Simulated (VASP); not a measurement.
ZrS2:

```
CELL_PARAMETERS angstrom
3.67436 0.00000 0.00000
-1.83718 3.18209 0.00000
0.00000 0.00000 5.85714
ATOMIC_POSITIONS crystal
Zr 0.00000 0.00000 0.00000
S 0.66667 0.33333 0.75376
S 0.33333 0.66667 0.24624
```

Base run:

```yaml
Program: VASP 6.6.1
Functional: PBE
Potentials_or_basis: VASP PAW PBE potentials, release 64 (Zr_sv, S)
Cutoff: 500 eV
k_mesh: 6 × 6 × 4
Occupations: gaussian, width 0.01 eV
Spin: no spin polarisation
```

Its results: band gap on the k mesh 0.88 eV (least direct gap 1.50 eV); pressure 1.3 GPa; largest force 0.037 eV/Å.

The run is repeated on the same cell with these changes: functional from PBE to r2SCAN; cutoff from 500 eV to 550 eV. What comes out?

Band gap on the k mesh 1.19 eV (least direct gap 1.81 eV); pressure 0.9 GPa; largest force 0.042 eV/Å.

Caveats: this functional lacks dispersion, which binds layers or chains, so the pressure and a relaxed spacing across them are unreliable (at least some runs); the PAW data sets were made with another functional, which shifts forces and pressure a little (at least some runs).

A k mesh can miss the band edges.

Wall times with 3 atoms in the input: PBE single point, 25 s; r2SCAN single point, 1.7 min. They ran on one MPI rank of Intel Xeon Platinum 8488C (Sapphire Rapids). Launch command: `mpirun -np 1 vasp_std > vasp.out`. This isn't a like-for-like benchmark. The hosts were shared, so the times are rough.
